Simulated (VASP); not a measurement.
# HfO2 (Fm-3m) in VASP: single point with PBE+D3(BJ)

Aim: the single point of HfO2 with PBE+D3(BJ).

Everything below comes from runs of VASP 6.6.1. Logs are shortened: lines on timing, memory, paths and dates and some standing lists are left out, and cuts for length are marked.

## 1. The cell of the first run

Symmetry: Fm-3m, No. 225, cubic system. The conventional cell has a = 5.073 Å, b = 5.073 Å, c = 5.073 Å, α = 90.00°, β = 90.00°, γ = 90.00°. Within 2.9 Å of Hf (site symmetry m-3m) lie 8 O at 2.20 Å. O (site symmetry -43m) has 4 Hf at 2.20 Å and 6 O at 2.54 Å within 2.9 Å.

## 2. Single point, PBE+D3(BJ)

File INCAR:

```
SYSTEM = HfO2
PREC = Accurate ; ENCUT = 600
EDIFF = 1E-6 ; ISMEAR = 0
SIGMA = 0.02 ; LREAL = .False.
LASPH = .True. ; NELM = 120
ALGO = Normal ; ISIF = 2
LWAVE = .False. ; LCHARG = .True.
GGA = PE ; IVDW = 12
LELF = .True. ; LVHAR = .True.
NBANDS = 18 ; GGA_COMPAT = .False.
```

File KPOINTS:

```
Automatic mesh
0
Gamma
  8 8 8
  0 0 0
```

File POSCAR:

```
HfO2
1.0
    0.0000000000      2.5366837489      2.5366837489
    2.5366837489      0.0000000000      2.5366837489
    2.5366837489      2.5366837489      0.0000000000
Hf O
1 2
Direct
    0.0000000000      0.0000000000      0.0000000000
    0.2500000000      0.2500000000      0.2500000000
    0.7500000000      0.7500000000      0.7500000000
```

Potentials or basis: VASP PAW PBE potentials, release 64 (Hf_pv, O).

Run with:

```
cat potpaw_PBE.64/Hf_pv/POTCAR potpaw_PBE.64/O/POTCAR > POTCAR
mpirun -np 1 vasp_std > vasp.out
```

OUTCAR:

```text
SYSTEM = HfO2
   PREC = Accurate
   ENCUT = 600
   EDIFF = 1E-6
   ISMEAR = 0
   LREAL = .False.
   LASPH = .True.
   NELM = 120
   ISIF = 2
   GGA = PE
   IVDW = 12
 IVDW          = 12

 ion  position               nearest neighbor table
   1  0.000  0.000  0.000-   3 2.20   3 2.20   3 2.20   2 2.20   3 2.20   2 2.20   2 2.20   2 2.20

   2  0.250  0.250  0.250-   1 2.20   1 2.20   1 2.20   1 2.20
   3  0.750  0.750  0.750-   1 2.20   1 2.20   1 2.20   1 2.20

  LATTYP: Found a face centered cubic cell.
 ALAT       =     5.0733674978

  Lattice vectors:

 A1 = (   0.0000000000,   2.5366837489,   2.5366837489)
 A2 = (   2.5366837489,   0.0000000000,   2.5366837489)
 A3 = (   2.5366837489,   2.5366837489,   0.0000000000)

Analysis of symmetry for initial positions (statically):
=====================================================================
 Subroutine PRICEL returns:
 Original cell was already a primitive cell.

 Routine SETGRP: Setting up the symmetry group for a
 face centered cubic supercell.

 Subroutine GETGRP returns: Found 48 space group operations
 (whereof 48 operations were pure point group operations)
 out of a pool of 48 trial point group operations.

The static configuration has the point symmetry O_h .

Analysis of symmetry for dynamics (positions and initial velocities):
=====================================================================
 Subroutine PRICEL returns:
 Original cell was already a primitive cell.

 Routine SETGRP: Setting up the symmetry group for a
 face centered cubic supercell.

 Subroutine GETGRP returns: Found 48 space group operations
 (whereof 48 operations were pure point group operations)
 out of a pool of 48 trial point group operations.

The dynamic configuration has the point symmetry O_h .

 Subroutine INISYM returns: Found 48 space group operations
 (whereof 48 operations are pure point group operations),
 and found     1 'primitive' translations

----------------------------------------------------------------------------------------

                                     Primitive cell

  volume of cell :      32.6459

  direct lattice vectors                    reciprocal lattice vectors
     0.000000000  2.536683749  2.536683749    -0.197107740  0.197107740  0.197107740
     2.536683749  0.000000000  2.536683749     0.197107740 -0.197107740  0.197107740
     2.536683749  2.536683749  0.000000000     0.197107740  0.197107740 -0.197107740

  length of vectors
     3.587412561  3.587412561  3.587412561     0.341400620  0.341400620  0.341400620

  position of ions in fractional coordinates (direct lattice)
     0.000000000  0.000000000  0.000000000
     0.250000000  0.250000000  0.250000000
     0.750000000  0.750000000  0.750000000

  ion indices of the primitive-cell ions
   primitive index   ion index
                 1           1
                 2           2
                 3           3

----------------------------------------------------------------------------------------

 KPOINTS: Automatic mesh

Automatic generation of k-mesh.
 Grid dimensions read from file:
 generate k-points for:    8    8    8

 Generating k-lattice:

  Cartesian coordinates                     Fractional coordinates (reciprocal lattice)
    -0.024638467  0.024638467  0.024638467     0.125000000  0.000000000  0.000000000
     0.024638467 -0.024638467  0.024638467     0.000000000  0.125000000  0.000000000
     0.024638467  0.024638467 -0.024638467     0.000000000  0.000000000  0.125000000

  Length of vectors
     0.042675077  0.042675077  0.042675077

  Shift w.r.t. Gamma in fractional coordinates (k-lattice)
     0.000000000  0.000000000  0.000000000

 Subroutine IBZKPT returns following result:
 ===========================================

 Found     29 irreducible k-points:

 Following reciprocal coordinates:
            Coordinates               Weight
  0.000000  0.000000  0.000000      1.000000
  0.125000  0.000000  0.000000      8.000000
  0.250000  0.000000  0.000000      8.000000
  0.375000  0.000000  0.000000      8.000000
  0.500000  0.000000  0.000000      4.000000
  0.125000  0.125000  0.000000      6.000000
[... 16 lines left out ...]
  0.500000  0.250000  0.125000     48.000000
 -0.375000  0.250000  0.125000     24.000000
 [... further k-points ...]
   k-points           NKPTS =     29   k-points in BZ     NKDIM =     29   number of bands    NBANDS=     18
   number of dos      NEDOS =    301   number of ions     NIONS =      3
   total plane-waves  NPLWV =  27000
   dimension x,y,z NGX =    30 NGY =   30 NGZ =   30
   dimension x,y,z NGXF=    60 NGYF=   60 NGZF=   60
   ions per type =               1   2
   NGX,Y,Z   is equivalent  to a cutoff of  13.90, 13.90, 13.90 a.u.
   NGXF,Y,Z  is equivalent  to a cutoff of  27.80, 27.80, 27.80 a.u.
 SYSTEM =  HfO2
   PREC   = accura    normal or accurate (medium, high low for compatibility)
   ISTART =      0    job   : 0-new  1-cont  2-samecut
   ICHARG =      2    charge: 1-file 2-atom 10-const
   ISPIN  =      1    spin polarized calculation?
   LNONCOLLINEAR =      F non collinear calculations
   LSORBIT =      F    spin-orbit coupling
   LASPH  =      T    aspherical Exc in radial PAW
   ENCUT  =  600.0 eV  44.10 Ry    6.64 a.u.   7.16  7.16  7.16*2*pi/ulx,y,z
   NELM   =    120;   NELMIN=  2; NELMDL= -5     # of ELM steps
   EDIFF  = 0.1E-05   stopping-criterion for ELM
   LREAL  =      F    real-space projection
   EDIFFG = 0.1E-04   stopping-criterion for IOM
   NSW    =      0    number of steps for IOM
   IBRION =     -1    ionic relax: 0-MD 1-quasi-New 2-CG
   NFREE  =      0    steps in history (QN), initial steepest desc. (CG)
   ISIF   =      2    stress and relaxation
   ISYM   =      2    0-nonsym 1-usesym 2-fastsym
   POTIM  = 0.5000    time-step for ionic-motion
   TEBEG  =    0.0;   TEEND  =   0.0 temperature during run
   PSTRESS=    0.0 pullay stress
   NELECT =      22.0000    total number of electrons
   NUPDOWN=      -1.0000    fix difference up-down
   EMIN   =  10.00;   EMAX   =-10.00  energy-range for DOS
   EFERMI =   0.00;   METHOD = LEGACY
   ISMEAR =     0;   SIGMA  =   0.02  broadening in eV -4-tet -1-fermi 0-gaus
   EFERMI_NEDOS =   21; number of points for ismear=-14 and -15
   IALGO  =     38    algorithm
   IMIX   =      4    mixing-type and parameters
     AMIX     =   0.40;   BMIX     =  1.00
     AMIX_MAG =   1.60;   BMIX_MAG =  1.00
  volume/ion in A,a.u.               =      10.88        73.44
  Fermi-wavevector in a.u.,A,eV,Ry     =   1.435289  2.712303 28.028749  2.060055
  Thomas-Fermi vector in A             =   2.554604
   LORBIT       =      0    0 simple, 1 ext, 2 COOP (PROOUT), +10 PAW based schemes
   GGA     = PE    functional components
   LHFCALC =     F    Hartree Fock is set to
   AEXX    =    0.0000 exact exchange contribution
   IVDW    =    12    specifies the selected vdW correction
   LEPSILON=     F    determine dielectric tensor
   LRPA    =     F    only Hartree local field effects (RPA)
 non-spin polarized calculation
 Gauss-broadening in eV      SIGMA  =   0.02
  energy-cutoff  :      600.00
  volume of cell :       32.65
 maximum number of plane-waves:      1106
 NGX is ok and might be reduce to    30
   NGX = 15   NGY = 15   NGZ = 15

 number of electron      21.9999996 magnetization

 Free energy of the ion-electron system (eV)
  ---------------------------------------------------
  ext. energy  EPLUGINS =         0.00000000
  ---------------------------------------------------
  free energy    TOTEN  =       -30.25371921 eV

  energy without entropy =      -30.25371921  energy(sigma->0) =      -30.25371921

 E-fermi :   4.4642     XC(G=0): -11.8277

 val. band max:        4.2598054323   @ k =   0.5000   0.5000   0.0000
 cond. band min:       8.0575546089   @ k =   0.5000   0.5000   0.0000
 fundamental gap:      3.7977491765
 Fermi energy:         4.4642138211

 k-point     1 :       0.0000    0.0000    0.0000
  band No.  band energies     occupation
      1     -25.4353      2.00000
      2     -25.4353      2.00000
      3     -25.4353      2.00000
      4     -14.4588      2.00000
      5     -11.4369      2.00000
      6      -1.0699      2.00000
[... 10 lines left out ...]
     17      14.6570      0.00000
     18      17.7973      0.00000

 k-point     2 :       0.1250    0.0000    0.0000
  band No.  band energies     occupation
      1     -25.5020      2.00000
      2     -25.4425      2.00000
      3     -25.4425      2.00000
      4     -14.2519      2.00000
      5     -11.6054      2.00000
      6      -0.9198      2.00000
[... 10 lines left out ...]
     17      14.3935      0.00000
     18      17.7097      0.00000

 k-point     3 :       0.2500    0.0000    0.0000
  band No.  band energies     occupation
      1     -25.6571      2.00000
      2     -25.4600      2.00000
      3     -25.4600      2.00000
      4     -13.7615      2.00000
      5     -11.9462      2.00000
      6      -0.5484      2.00000
[... 10 lines left out ...]
     17      13.9194      0.00000
     18      16.9077      0.00000

 k-point     4 :       0.3750    0.0000    0.0000
  band No.  band energies     occupation
      1     -25.8042      2.00000
      2     -25.4774      2.00000
      3     -25.4774      2.00000
      4     -13.3405      2.00000
      5     -12.1425      2.00000
      6      -0.1787      2.00000
[... 375 lines left out ...]
      4     -13.3407      2.00000
      5     -12.2010      2.00000
      6      -0.5498      2.00000
[... 10 lines left out ...]
     17      14.1042      0.00000
     18      17.4490      0.00000

 k-point    23 :       0.5000    0.2500    0.1250
  band No.  band energies     occupation
      1     -25.7763      2.00000
      2     -25.5855      2.00000
      3     -25.5021      2.00000
      4     -12.9580      2.00000
      5     -12.3538      2.00000
      6      -0.5528      2.00000
[... 10 lines left out ...]
     17      15.0228      0.00000
     18      17.3017      0.00000

 k-point    24 :      -0.3750    0.2500    0.1250
  band No.  band energies     occupation
      1     -25.8045      2.00000
      2     -25.6073      2.00000
      3     -25.5119      2.00000
      4     -12.8736      2.00000
      5     -12.3262      2.00000
      6      -0.5562      2.00000
[... 10 lines left out ...]
     17      15.2381      0.00000
     18      17.2954      0.00000

 [... further k-points ...]

------------------------ aborting loop because EDIFF is reached ----------------------------------------

 Edisp (eV)   -0.71712

 E8    (eV) :    -0.3132

  FORCE on cell =-STRESS in cart. coord.  units (eV):
  Direction    XX          YY          ZZ          XY          YZ          ZX
  --------------------------------------------------------------------------------------
  -------------------------------------------------------------------------------------
  Total      -0.83297    -0.83297    -0.83297     0.00000     0.00000    -0.00000
  in kB     -40.87997   -40.87997   -40.87997     0.00000     0.00000    -0.00000
  external pressure =      -40.88 kB  Pullay stress =        0.00 kB

 VOLUME and BASIS-vectors are now :
 -----------------------------------------------------------------------------
  energy-cutoff  :      600.00
  volume of cell :       32.65
      direct lattice vectors                 reciprocal lattice vectors
     0.000000000  2.536683749  2.536683749    -0.197107740  0.197107740  0.197107740
     2.536683749  0.000000000  2.536683749     0.197107740 -0.197107740  0.197107740
     2.536683749  2.536683749  0.000000000     0.197107740  0.197107740 -0.197107740

 POSITION                                       TOTAL-FORCE (eV/Angst)
 -----------------------------------------------------------------------------------
      0.00000      0.00000      0.00000         0.000000      0.000000      0.000000
      1.26834      1.26834      1.26834         0.000000      0.000000      0.000000
      3.80503      3.80503      3.80503        -0.000000     -0.000000     -0.000000
 -----------------------------------------------------------------------------------
    total drift:                                0.000000     -0.000000      0.000000

  FREE ENERGIE OF THE ION-ELECTRON SYSTEM (eV)
  ---------------------------------------------------
  free  energy   TOTEN  =       -30.9708441478 eV

  energy  without entropy=      -30.9708441478  energy(sigma->0) =      -30.97084415
```

It took 23 s on 1 thread of Intel Xeon (Emerald Rapids), shared host; peak memory 0.19 GiB.

Results:

```
Free energy                : -30.9708 eV
Pressure                   : -4.1 GPa
Band gap on the k mesh     : 3.80 eV
Dispersion energy per atom : -0.239 eV
```

Caveat: the cell stands under tension; spin-orbit coupling is left out, which moves the levels of the heavy elements. A k mesh can miss the band edges.
